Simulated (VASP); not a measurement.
# CsCaH3 (P4/mmm) in VASP: further runs

CsCaH3 is run at these levels: LDA; tasks: single point.

All numbers are computed with VASP 6.6.1; they aren't measurements. Logs are shortened: lines on timing, memory, paths and dates and some standing lists are left out, and cuts for length are marked.

### 1 The cell of the first run

Symmetry: P4/mmm, No. 123, tetragonal system. The conventional cell has a = 4.477 Å, b = 4.477 Å, c = 4.924 Å, α = 90.00°, β = 90.00°, γ = 90.00°. Cs (site symmetry 4/mmm) has 12 H at 3.17 to 3.33 Å and 8 Ca at 4.01 Å within 4.2 Å. Ca (site symmetry 4/mmm) has 6 H at 2.24 to 2.46 Å within 3.0 Å. H (site symmetry mmm) has 2 Ca at 2.24 Å within 3.0 Å. Within 3.4 Å of H (site symmetry 4/mmm) lie 2 Ca at 2.46 Å and 4 Cs at 3.17 Å and 8 H at 3.33 Å.

### 2 Single point, LDA

INCAR

```
SYSTEM = CsCaH3
PREC = Accurate
ENCUT = 520
EDIFF = 1E-6
ISMEAR = 0
SIGMA = 0.05
LREAL = .False.
LASPH = .True.
NELM = 80
ALGO = Normal
ISIF = 2
LWAVE = .False.
LCHARG = .False.
GGA = CA
NBANDS = 19
```

KPOINTS

```
regular mesh
0
Gamma
  6 6 6
  0 0 0
```

POSCAR

```
CsCaH3
1.0
    4.4766783074      0.0000000000      0.0000000000
    0.0000000000      4.4766783074      0.0000000000
    0.0000000000      0.0000000000      4.9243461381
Cs Ca H
1 1 3
Direct
    0.0000000000      0.0000000000      0.0000000000
    0.5000000000      0.5000000000      0.5000000000
    0.5000000000      0.0000000000      0.5000000000
    0.0000000000      0.5000000000      0.5000000000
    0.5000000000      0.5000000000      0.0000000000
```

Potentials or basis: VASP PAW LDA potentials, release 64 (Cs_sv, Ca_sv, H).

The run is started by

```
cat potpaw_LDA.64/Cs_sv/POTCAR potpaw_LDA.64/Ca_sv/POTCAR potpaw_LDA.64/H/POTCAR > POTCAR
mpirun -np 1 vasp_std > vasp.out
```

OUTCAR:

```text
SYSTEM = CsCaH3
   PREC = Accurate
   ENCUT = 520
   EDIFF = 1E-6
   ISMEAR = 0
   LREAL = .False.
   LASPH = .True.
   NELM = 80
   ISIF = 2
   GGA = CA

 ion  position               nearest neighbor table
   1  0.000  0.000  0.000-
   2  0.500  0.500  0.500-
   3  0.500  0.000  0.500-
   4  0.000  0.500  0.500-
   5  0.500  0.500  0.000-

  LATTYP: Found a simple tetragonal cell.
 ALAT       =     4.4766783074
 C/A-ratio  =     1.1000000000

  Lattice vectors:

 A1 = (   4.4766783074,   0.0000000000,   0.0000000000)
 A2 = (   0.0000000000,   4.4766783074,   0.0000000000)
 A3 = (   0.0000000000,   0.0000000000,   4.9243461381)

Analysis of symmetry for initial positions (statically):
=====================================================================
 Subroutine PRICEL returns:
 Original cell was already a primitive cell.

 Routine SETGRP: Setting up the symmetry group for a
 simple tetragonal supercell.

 Subroutine GETGRP returns: Found 16 space group operations
 (whereof 16 operations were pure point group operations)
 out of a pool of 16 trial point group operations.

The static configuration has the point symmetry D_4h.

Analysis of symmetry for dynamics (positions and initial velocities):
=====================================================================
 Subroutine PRICEL returns:
 Original cell was already a primitive cell.

 Routine SETGRP: Setting up the symmetry group for a
 simple tetragonal supercell.

 Subroutine GETGRP returns: Found 16 space group operations
 (whereof 16 operations were pure point group operations)
 out of a pool of 16 trial point group operations.

The dynamic configuration has the point symmetry D_4h.

 Subroutine INISYM returns: Found 16 space group operations
 (whereof 16 operations are pure point group operations),
 and found     1 'primitive' translations

----------------------------------------------------------------------------------------

                                     Primitive cell

  volume of cell :      98.6871

  direct lattice vectors                    reciprocal lattice vectors
     4.476678307  0.000000000  0.000000000     0.223379911  0.000000000  0.000000000
     0.000000000  4.476678307  0.000000000     0.000000000  0.223379911  0.000000000
     0.000000000  0.000000000  4.924346138     0.000000000  0.000000000  0.203072646
[... 90 lines left out ...]
   EDIFF  = 0.1E-05   stopping-criterion for ELM
   LREAL  =      F    real-space projection
   EDIFFG = 0.1E-04   stopping-criterion for IOM
   NSW    =      0    number of steps for IOM
   IBRION =     -1    ionic relax: 0-MD 1-quasi-New 2-CG
   NFREE  =      0    steps in history (QN), initial steepest desc. (CG)
   ISIF   =      2    stress and relaxation
   ISYM   =      2    0-nonsym 1-usesym 2-fastsym
   POTIM  = 0.5000    time-step for ionic-motion
   TEBEG  =    0.0;   TEEND  =   0.0 temperature during run
   PSTRESS=    0.0 pullay stress
   NELECT =      22.0000    total number of electrons
   NUPDOWN=      -1.0000    fix difference up-down
   EMIN   =  10.00;   EMAX   =-10.00  energy-range for DOS
   EFERMI =   0.00;   METHOD = LEGACY
   ISMEAR =     0;   SIGMA  =   0.05  broadening in eV -4-tet -1-fermi 0-gaus
   EFERMI_NEDOS =   21; number of points for ismear=-14 and -15
   IALGO  =     38    algorithm
   IMIX   =      4    mixing-type and parameters
     AMIX     =   0.40;   BMIX     =  1.00
     AMIX_MAG =   1.60;   BMIX_MAG =  1.00
  volume/ion in A,a.u.               =      19.74       133.19
  Fermi-wavevector in a.u.,A,eV,Ry     =   0.992649  1.875834 13.406522  0.985352
  Thomas-Fermi vector in A             =   2.124475
   LORBIT       =      0    0 simple, 1 ext, 2 COOP (PROOUT), +10 PAW based schemes
   GGA     = CA    functional components
   LHFCALC =     F    Hartree Fock is set to
   AEXX    =    0.0000 exact exchange contribution
   IVDW    =     0    specifies the selected vdW correction
   LEPSILON=     F    determine dielectric tensor
   LRPA    =     F    only Hartree local field effects (RPA)
 non-spin polarized calculation
 Gauss-broadening in eV      SIGMA  =   0.05
  energy-cutoff  :      520.00
  volume of cell :       98.69
 maximum number of plane-waves:      2688
 NGX is ok and might be reduce to    36

 number of electron      22.0000000 magnetization

 Free energy of the ion-electron system (eV)
  ---------------------------------------------------
  ext. energy  EPLUGINS =         0.00000000
  ---------------------------------------------------
  free energy    TOTEN  =       -15.82267908 eV

  energy without entropy =      -15.82267908  energy(sigma->0) =      -15.82267908

 E-fermi :  -0.0573     XC(G=0):  -8.3861

 val. band max:       -0.3850030299   @ k =   0.5000   0.0000   0.5000
 cond. band min:       2.2219786829   @ k =   0.5000   0.5000   0.0000
 fundamental gap:      2.6069817128
 Fermi energy:        -0.0573068583

 k-point     1 :       0.0000    0.0000    0.0000
  band No.  band energies     occupation
      1     -39.0560      2.00000
      2     -20.6755      2.00000
      3     -20.4005      2.00000
      4     -20.3464      2.00000
      5     -20.3464      2.00000
      6      -7.4895      2.00000
[... 505 lines left out ...]
      6      -7.9085      2.00000
[... 11 lines left out ...]
     18       7.1064      0.00000
     19       7.2101      0.00000

 [... further k-points ...]

------------------------ aborting loop because EDIFF is reached ----------------------------------------

  FORCE on cell =-STRESS in cart. coord.  units (eV):
  Direction    XX          YY          ZZ          XY          YZ          ZX
  --------------------------------------------------------------------------------------
  -------------------------------------------------------------------------------------
  Total       -0.5949582     -0.5949582     -2.6062594      0.0000000      0.0000000      0.0000000
  in kB       -9.6591003     -9.6591003    -42.3124213      0.0000000      0.0000000      0.0000000
  external PRESSURE =     -20.5435406 kB  Pullay stress =       0.0000000 kB

 VOLUME and BASIS-vectors are now :
 -----------------------------------------------------------------------------
  energy-cutoff  :      520.00
  volume of cell :       98.69
      direct lattice vectors                 reciprocal lattice vectors
     4.476678307  0.000000000  0.000000000     0.223379911  0.000000000  0.000000000
     0.000000000  4.476678307  0.000000000     0.000000000  0.223379911  0.000000000
     0.000000000  0.000000000  4.924346138     0.000000000  0.000000000  0.203072646

 POSITION                                       TOTAL-FORCE (eV/Angst)
 -----------------------------------------------------------------------------------
      0.00000      0.00000      0.00000         0.000000      0.000000      0.000000
      2.23834      2.23834      2.46217         0.000000      0.000000      0.000000
      2.23834      0.00000      2.46217         0.000000      0.000000      0.000000
      0.00000      2.23834      2.46217         0.000000      0.000000      0.000000
      2.23834      2.23834      0.00000         0.000000      0.000000      0.000000
 -----------------------------------------------------------------------------------
    total drift:                                0.000000      0.000000      0.000000

  FREE ENERGIE OF THE ION-ELECTRON SYSTEM (eV)
  ---------------------------------------------------
  free  energy   TOTEN  =       -15.8226790807 eV

  energy  without entropy=      -15.8226790807  energy(sigma->0) =      -15.82267908
```

stdout:

```text
POSCAR found type information on POSCAR CsCaH
 POSCAR found :  3 types and       5 ions
 scaLAPACK will be used
 LDA part: xc-table for (Slater(with rela. corr.)+CA(PZ))
 , standard interpolation
 POSCAR, INCAR and KPOINTS ok, starting setup
 FFT: planning ... GRIDC
 FFT: planning ... GRID_SOFT
 FFT: planning ... GRID
 WAVECAR not read
 entering main loop
```

It used 65 s of CPU time on 1 thread of Intel(R) Xeon(R) Processor (Emerald Rapids) (shared host).

What came out:

| Quantity | Value |
| --- | --- |
| Free energy | -15.8227 eV |
| Pressure | -2.1 GPa |
| Band gap on the k mesh | 2.61 eV (least direct gap 2.69 eV) |

Stress tensor (GPa, compression positive):
```
-0.97  0.00  0.00
 0.00 -0.97  0.00
 0.00  0.00 -4.23
```

Levels at points of the mesh, in eV from the valence-band top:
```tsv
k point	band 8	band 9	band 10	band 11	band 12	band 13	band 14	band 15
(0.00, 0.00, 0.00)	-6.96	-2.96	-0.84	-0.81	5.12	5.12	5.50	5.71
(0.50, 0.00, 0.00)	-6.91	-1.34	-0.98	-0.40	4.54	4.64	4.81	5.05
(0.50, 0.50, 0.00)	-6.99	-1.46	-0.15	-0.15	2.61	3.74	3.74	5.35
(0.00, 0.00, 0.50)	-6.94	-1.64	-1.09	-0.63	4.50	5.07	5.20	5.20
(0.50, 0.00, 0.50)	-6.88	-1.73	-0.21	0.00	2.69	4.28	4.30	4.58
(0.50, 0.50, 0.50)	-7.22	-0.81	-0.69	-0.69	4.06	4.42	4.42	4.63
```

Caveat: spin-orbit coupling is left out, which moves the levels of the heavy elements.

(Continued in part 2 of 2.)
